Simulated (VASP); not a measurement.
# Mg2CdS3 (P-3m1) in VASP: further runs

Runs on Mg2CdS3. Level: PBE. Tasks: single point, relaxation of cell and atoms.

Program: VASP 6.6.1. These are calculated values, not measurements. Logs are shortened: lines on timing, memory, paths and dates and some standing lists are left out, and cuts for length are marked.

## (1) The cell of the first run

Symmetry: P-3m1, No. 164, trigonal system. Conventional cell: a = 3.769 Å, b = 3.769 Å, c = 9.227 Å, α = 90.00°, β = 90.00°, γ = 120.00°. Within 3.5 Å of Mg (site symmetry 3m) lie 6 S at 2.63 to 2.64 Å. Within 3.6 Å of Cd (site symmetry -3m) lie 6 S at 2.73 Å. S (site symmetry 3m) has 3 Mg at 2.63 Å and 3 Cd at 2.73 Å within 3.5 Å. S (site symmetry -3m) has 6 Mg at 2.64 Å within 3.5 Å.

## (2) Single point, PBE

Input file INCAR:

```
SYSTEM = Mg2CdS3
PREC = Accurate ; ENCUT = 520
EDIFF = 1E-6 ; ISMEAR = 0
SIGMA = 0.1 ; LREAL = .False.
LASPH = .True. ; NELM = 80
ALGO = Normal ; ISIF = 2
LWAVE = .False. ; LCHARG = .False.
GGA = PE ; NBANDS = 26
```

Input file KPOINTS:

```
Automatic mesh
0
Gamma
  6 6 2
  0 0 0
```

Input file POSCAR:

```
Mg2CdS3
1.0
    3.7690887118      0.0000000000      0.0000000000
   -1.8845443559      3.2641265736      0.0000000000
    0.0000000000      0.0000000000      9.2267705405
Mg Cd S
2 1 3
Direct
    0.6666666667      0.3333333333      0.8381162657
    0.3333333333      0.6666666667      0.1618837343
    0.0000000000      0.0000000000      0.5000000000
    0.3333333333      0.6666666667      0.6783877692
    0.6666666667      0.3333333333      0.3216122308
    0.0000000000      0.0000000000      0.0000000000
```

Potentials or basis: VASP PAW PBE potentials, release 64 (Mg, Cd, S).

Launch:

```
$ cat potpaw_PBE.64/Mg/POTCAR potpaw_PBE.64/Cd/POTCAR potpaw_PBE.64/S/POTCAR > POTCAR
$ mpirun -np 1 vasp_std > vasp.out
```

OUTCAR:

```text
SYSTEM = Mg2CdS3
   PREC = Accurate
   ENCUT = 520
   EDIFF = 1E-6
   ISMEAR = 0
   LREAL = .False.
   LASPH = .True.
   NELM = 80
   ISIF = 2
   GGA = PE

 ion  position               nearest neighbor table
   1  0.667  0.333  0.838-   4 2.63   4 2.63   4 2.63   6 2.64   6 2.64   6 2.64
   2  0.333  0.667  0.162-   5 2.63   5 2.63   5 2.63   6 2.64   6 2.64   6 2.64
   3  0.000  0.000  0.500-   4 2.73   5 2.73   5 2.73   4 2.73   5 2.73   4 2.73
   4  0.333  0.667  0.678-   1 2.63   1 2.63   1 2.63   3 2.73   3 2.73   3 2.73
   5  0.667  0.333  0.322-   2 2.63   2 2.63   2 2.63   3 2.73   3 2.73   3 2.73
   6  0.000  0.000  0.000-   1 2.64   2 2.64   1 2.64   2 2.64   1 2.64   2 2.64

  LATTYP: Found a hexagonal cell.
 ALAT       =     3.7690887118
 C/A-ratio  =     2.4480109772

  Lattice vectors:

 A1 = (   3.7690887118,   0.0000000000,   0.0000000000)
 A2 = (  -1.8845443559,   3.2641265736,   0.0000000000)
 A3 = (   0.0000000000,   0.0000000000,   9.2267705405)

Analysis of symmetry for initial positions (statically):
=====================================================================
 Subroutine PRICEL returns:
 Original cell was already a primitive cell.

 Routine SETGRP: Setting up the symmetry group for a
 hexagonal supercell.

 Subroutine GETGRP returns: Found 12 space group operations
 (whereof 12 operations were pure point group operations)
 out of a pool of 24 trial point group operations.

The static configuration has the point symmetry D_3d.

Analysis of symmetry for dynamics (positions and initial velocities):
=====================================================================
 Subroutine PRICEL returns:
 Original cell was already a primitive cell.

 Routine SETGRP: Setting up the symmetry group for a
 hexagonal supercell.

 Subroutine GETGRP returns: Found 12 space group operations
 (whereof 12 operations were pure point group operations)
 out of a pool of 24 trial point group operations.

The dynamic configuration has the point symmetry D_3d.

 Subroutine INISYM returns: Found 12 space group operations
 (whereof 12 operations are pure point group operations),
 and found     1 'primitive' translations

----------------------------------------------------------------------------------------

                                     Primitive cell

  volume of cell :     113.5150

  direct lattice vectors                    reciprocal lattice vectors
     3.769088712  0.000000000  0.000000000     0.265316122  0.153180334  0.000000000
    -1.884544356  3.264126574  0.000000000     0.000000000  0.306360669  0.000000000
     0.000000000  0.000000000  9.226770541     0.000000000  0.000000000  0.108380283

  length of vectors
     3.769088712  3.769088712  9.226770541     0.306360669  0.306360669  0.108380283

  position of ions in fractional coordinates (direct lattice)
     0.666666667  0.333333333  0.838116266
     0.333333333  0.666666667  0.161883734
     0.000000000  0.000000000  0.500000000
     0.333333333  0.666666667  0.678387769
     0.666666667  0.333333333  0.321612231
     0.000000000  0.000000000  0.000000000

  ion indices of the primitive-cell ions
   primitive index   ion index
                 1           1
                 2           2
                 3           3
                 4           4
                 5           5
                 6           6

----------------------------------------------------------------------------------------

 KPOINTS: Automatic mesh

Automatic generation of k-mesh.
 Grid dimensions read from file:
 generate k-points for:    6    6    2

 Generating k-lattice:

  Cartesian coordinates                     Fractional coordinates (reciprocal lattice)
     0.044219354  0.025530056  0.000000000     0.166666667  0.000000000  0.000000000
     0.000000000  0.051060111  0.000000000     0.000000000  0.166666667  0.000000000
     0.000000000  0.000000000  0.054190141     0.000000000  0.000000000  0.500000000

  Length of vectors
     0.051060111  0.051060111  0.054190141

  Shift w.r.t. Gamma in fractional coordinates (k-lattice)
     0.000000000  0.000000000  0.000000000

 Subroutine IBZKPT returns following result:
 ===========================================

 Found     14 irreducible k-points:

 Following reciprocal coordinates:
            Coordinates               Weight
  0.000000  0.000000  0.000000      1.000000
  0.166667 -0.000000  0.000000      6.000000
  0.333333 -0.000000  0.000000      6.000000
  0.500000 -0.000000  0.000000      3.000000
  0.166667  0.166667  0.000000      6.000000
  0.333333  0.166667  0.000000     12.000000
  0.333333  0.333333  0.000000      2.000000
  0.000000  0.000000  0.500000      1.000000
  0.166667 -0.000000  0.500000      6.000000
  0.333333 -0.000000  0.500000      6.000000
  0.500000 -0.000000  0.500000      3.000000
  0.166667  0.166667  0.500000      6.000000
  0.333333  0.166667  0.500000     12.000000
  0.333333  0.333333  0.500000      2.000000
   k-points           NKPTS =     14   k-points in BZ     NKDIM =     14   number of bands    NBANDS=     26
   number of dos      NEDOS =    301   number of ions     NIONS =      6
   total plane-waves  NPLWV =  54880
   dimension x,y,z NGX =    28 NGY =   28 NGZ =   70
   dimension x,y,z NGXF=    56 NGYF=   56 NGZF=  140
   ions per type =               2   1   3
   NGX,Y,Z   is equivalent  to a cutoff of  12.35, 12.35, 12.61 a.u.
   NGXF,Y,Z  is equivalent  to a cutoff of  24.70, 24.70, 25.22 a.u.
 SYSTEM =  Mg2CdS3
   PREC   = accura    normal or accurate (medium, high low for compatibility)
   ISTART =      0    job   : 0-new  1-cont  2-samecut
   ICHARG =      2    charge: 1-file 2-atom 10-const
   ISPIN  =      1    spin polarized calculation?
   LNONCOLLINEAR =      F non collinear calculations
   LSORBIT =      F    spin-orbit coupling
   LASPH  =      T    aspherical Exc in radial PAW
   ENCUT  =  520.0 eV  38.22 Ry    6.18 a.u.   7.01  7.01 17.16*2*pi/ulx,y,z
   NELM   =     80;   NELMIN=  2; NELMDL= -5     # of ELM steps
   EDIFF  = 0.1E-05   stopping-criterion for ELM
   LREAL  =      F    real-space projection
   EDIFFG = 0.1E-04   stopping-criterion for IOM
   NSW    =      0    number of steps for IOM
   IBRION =     -1    ionic relax: 0-MD 1-quasi-New 2-CG
   NFREE  =      0    steps in history (QN), initial steepest desc. (CG)
   ISIF   =      2    stress and relaxation
   ISYM   =      2    0-nonsym 1-usesym 2-fastsym
   POTIM  = 0.5000    time-step for ionic-motion
   TEBEG  =    0.0;   TEEND  =   0.0 temperature during run
   PSTRESS=    0.0 pullay stress
   NELECT =      34.0000    total number of electrons
   NUPDOWN=      -1.0000    fix difference up-down
   EMIN   =  10.00;   EMAX   =-10.00  energy-range for DOS
   EFERMI =   0.00;   METHOD = LEGACY
   ISMEAR =     0;   SIGMA  =   0.10  broadening in eV -4-tet -1-fermi 0-gaus
   EFERMI_NEDOS =   21; number of points for ismear=-14 and -15
   IALGO  =     38    algorithm
   IMIX   =      4    mixing-type and parameters
     AMIX     =   0.40;   BMIX     =  1.00
     AMIX_MAG =   1.60;   BMIX_MAG =  1.00
  volume/ion in A,a.u.               =      18.92       127.67
  Fermi-wavevector in a.u.,A,eV,Ry     =   1.095343  2.069898 16.323946  1.199776
  Thomas-Fermi vector in A             =   2.231665
   LORBIT       =      0    0 simple, 1 ext, 2 COOP (PROOUT), +10 PAW based schemes
   GGA     = PE    functional components
   LHFCALC =     F    Hartree Fock is set to
   AEXX    =    0.0000 exact exchange contribution
   IVDW    =     0    specifies the selected vdW correction
   LEPSILON=     F    determine dielectric tensor
   LRPA    =     F    only Hartree local field effects (RPA)
 non-spin polarized calculation
 Gauss-broadening in eV      SIGMA  =   0.10
  energy-cutoff  :      520.00
  volume of cell :      113.51
 maximum number of plane-waves:      3077
 NGX is ok and might be reduce to    28

 number of electron      34.0000012 magnetization

 Free energy of the ion-electron system (eV)
  ---------------------------------------------------
  ext. energy  EPLUGINS =         0.00000000
  ---------------------------------------------------
  free energy    TOTEN  =       -22.77775502 eV

  energy without entropy =      -22.77775502  energy(sigma->0) =      -22.77775502

 E-fermi :   3.7566     XC(G=0):  -9.8672

 val. band max:        3.2682751843   @ k =   0.0000   0.0000   0.5000
 cond. band min:       4.9493761482   @ k =   0.5000  -0.0000   0.0000
 fundamental gap:      1.6811009640
 Fermi energy:         3.7565513080

 k-point     1 :       0.0000    0.0000    0.0000
  band No.  band energies     occupation
      1      -9.3336      2.00000
      2      -8.5527      2.00000
      3      -8.4317      2.00000
      4      -4.3023      2.00000
      5      -4.3023      2.00000
      6      -4.2625      2.00000
[... 18 lines left out ...]
     25      10.7566      0.00000
     26      11.5093      0.00000

 k-point     2 :       0.1667   -0.0000    0.0000
  band No.  band energies     occupation
      1      -9.1157      2.00000
      2      -8.4534      2.00000
      3      -8.2851      2.00000
      4      -4.2951      2.00000
      5      -4.2583      2.00000
      6      -4.1912      2.00000
[... 18 lines left out ...]
     25      10.8323      0.00000
     26      11.4226      0.00000

 k-point     3 :       0.3333   -0.0000    0.0000
  band No.  band energies     occupation
      1      -8.5856      2.00000
      2      -8.2413      2.00000
      3      -7.9904      2.00000
      4      -4.2818      2.00000
      5      -4.2325      2.00000
      6      -4.1079      2.00000
[... 282 lines left out ...]
 k-point    13 :       0.3333    0.1667    0.5000
  band No.  band energies     occupation
      1      -8.2221      2.00000
      2      -8.1514      2.00000
      3      -7.8668      2.00000
      4      -4.2353      2.00000
      5      -4.2231      2.00000
      6      -4.0867      2.00000
[... 18 lines left out ...]
     25      11.0505      0.00000
     26      11.2997      0.00000

 k-point    14 :       0.3333    0.3333    0.5000
  band No.  band energies     occupation
      1      -8.0465      2.00000
      2      -8.0465      2.00000
      3      -7.8469      2.00000
      4      -4.1542      2.00000
      5      -4.1542      2.00000
      6      -4.0457      2.00000
[... 18 lines left out ...]
     25      11.4287      0.00000
     26      11.4287      0.00000

------------------------ aborting loop because EDIFF is reached ----------------------------------------

  FORCE on cell =-STRESS in cart. coord.  units (eV):
  Direction    XX          YY          ZZ          XY          YZ          ZX
  --------------------------------------------------------------------------------------
  -------------------------------------------------------------------------------------
  Total       -0.1740733     -0.1740733     -0.0516235      0.0000000      0.0000000      0.0000000
  in kB       -2.4569119     -2.4569119     -0.7286267      0.0000000      0.0000000      0.0000000
  external PRESSURE =      -1.8808168 kB  Pullay stress =       0.0000000 kB

 VOLUME and BASIS-vectors are now :
 -----------------------------------------------------------------------------
  energy-cutoff  :      520.00
  volume of cell :      113.51
      direct lattice vectors                 reciprocal lattice vectors
     3.769088712  0.000000000  0.000000000     0.265316122  0.153180334  0.000000000
    -1.884544356  3.264126574  0.000000000     0.000000000  0.306360669  0.000000000
     0.000000000  0.000000000  9.226770541     0.000000000  0.000000000  0.108380283

 POSITION                                       TOTAL-FORCE (eV/Angst)
 -----------------------------------------------------------------------------------
      1.88454      1.08804      7.73311        -0.000000      0.000000     -0.000719
     -0.00000      2.17608      1.49366        -0.000000     -0.000000      0.000719
      0.00000      0.00000      4.61339        -0.000000      0.000000      0.000000
     -0.00000      2.17608      6.25933        -0.000000      0.000000      0.017070
      1.88454      1.08804      2.96744         0.000000      0.000000     -0.017070
      0.00000      0.00000      0.00000        -0.000000      0.000000      0.000000
 -----------------------------------------------------------------------------------
    total drift:                                0.000000     -0.000000      0.000000

  FREE ENERGIE OF THE ION-ELECTRON SYSTEM (eV)
  ---------------------------------------------------
  free  energy   TOTEN  =       -22.7777550212 eV

  energy  without entropy=      -22.7777550212  energy(sigma->0) =      -22.77775502
```

Run time: 36 s. Hardware: 1 thread of Oxide Virtual Turin-like, shared host; peak memory 0.2 GiB.

What came out:

```
Free energy            : -22.7778 eV
Pressure               : -0.2 GPa
Largest force          : 0.017 eV/Å
Band gap on the k mesh : 1.68 eV (least direct gap 2.29 eV)
```

Forces in eV/Å, atoms in the order of the input:
```
Mg   0.000  0.000 -0.001
Mg   0.000  0.000  0.001
Cd   0.000  0.000  0.000
S    0.000  0.000  0.017
S    0.000  0.000 -0.017
S    0.000  0.000  0.000
```

A k mesh can miss the band edges.

(Continued in part 2 of 3.)
